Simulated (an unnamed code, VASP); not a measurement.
## One calculation of MoS2, two programs

Contents of INCAR:

```
PREC = Accurate
ENCUT = 520
EDIFF = 1E-6
ISMEAR = -1
SIGMA = 0.02
LREAL = False
LASPH = True
NELM = 60
ALGO = Normal
ISIF = 2
LWAVE = False
LCHARG = False
GGA = PS
NBANDS = 20
```

The input KPOINTS:

```
Automatic mesh
0
Gamma
  6 6 6
```

File POSCAR:

```
MoS2
1.0
    1.5965300489      0.9217570535      6.0772313985
   -1.5965300489      0.9217570535      6.0772313985
    0.0000000000     -1.8435141070      6.0772313985
Mo S
1 2
Direct
    0.0000000000      0.0000000000      0.0000000000
    0.2474267338      0.2474267338      0.2474267338
    0.7525732662      0.7525732662      0.7525732662
```

Input for the unnamed code:

```yaml
crystal:
  lattice:
    - [1.5965300489, 0.9217570535, 6.0772313985]
    - [-1.5965300489, 0.9217570535, 6.0772313985]
    - [0.0, -1.843514107, 6.0772313985]
  atoms:
    - { symbol: Mo, position: [0.0, 0.0, 0.0] }
    - { symbol: S, position: [0.2474267338, 0.2474267338, 0.2474267338] }
    - { symbol: S, position: [0.7525732662, 0.7525732662, 0.7525732662] }
kpoints:
  mp_grid: { grid: [6, 6, 6] }
hamiltonian:
  xc: pbesol
scf:
  occupations: { method: fermi_dirac, width: 0.02 }
  n_extra_bands: 4
output:
  forces: true
  stress: true
  eigenvalues: true
```

Alike in both runs: task single point; functional PBEsol; k mesh 6 × 6 × 6; occupations fermi-dirac, width 0.02 eV; no spin polarisation.

|  | VASP | unnamed code |
| --- | --- | --- |
| version | VASP 6.6.1 | unnamed code |
| potentials or method | VASP PAW PBE potentials, release 64 (Mo_sv, S) | plane waves, PAW |
| plane-wave cutoff (eV) | 520 | 420 |
| valence electrons in the cell | 26 | 26 |

The unnamed code gave:

```
pressure (GPa)                                                : -2.8
traceless stress, the component that is largest in VASP (GPa) : 1.75
rms of the force components (eV/Å)                            : 0.041
```

Task: Which values does VASP return?

Result: Pressure (GPa): -2.8; traceless stress, the component that is largest in VASP (GPa): 1.77; rms of the force components (eV/Å): 0.040.

VASP's potentials were made for PBE, not for PBEsol. Atom by atom the forces differ by 0.001 eV/Å (rms over components). The functional is the same, so the differences come from potentials, cutoffs and numerics.

The k mesh is coarse, so the values compare programs but aren't converged.

Run times:

|  | unnamed code | VASP |
| --- | --- | --- |
| wall time | 1.8 s | not given |
| run on | 4 threads | 1 core |
| processor | not recorded | Intel Xeon 6975P-C (Granite Rapids) |
| launch command | `dft run input.yaml --threads 4 --pin off --max-ram 3686MiB --backend cpu --events-out ev --progress --plain --runs-dir out` | `mpirun -np 1 vasp_std > vasp.out` |

Each run was timed once on a host shared with other jobs, which can slow it. A time includes anything else that the run computed. The unnamed code was a development build. These times show the scale of the cost.
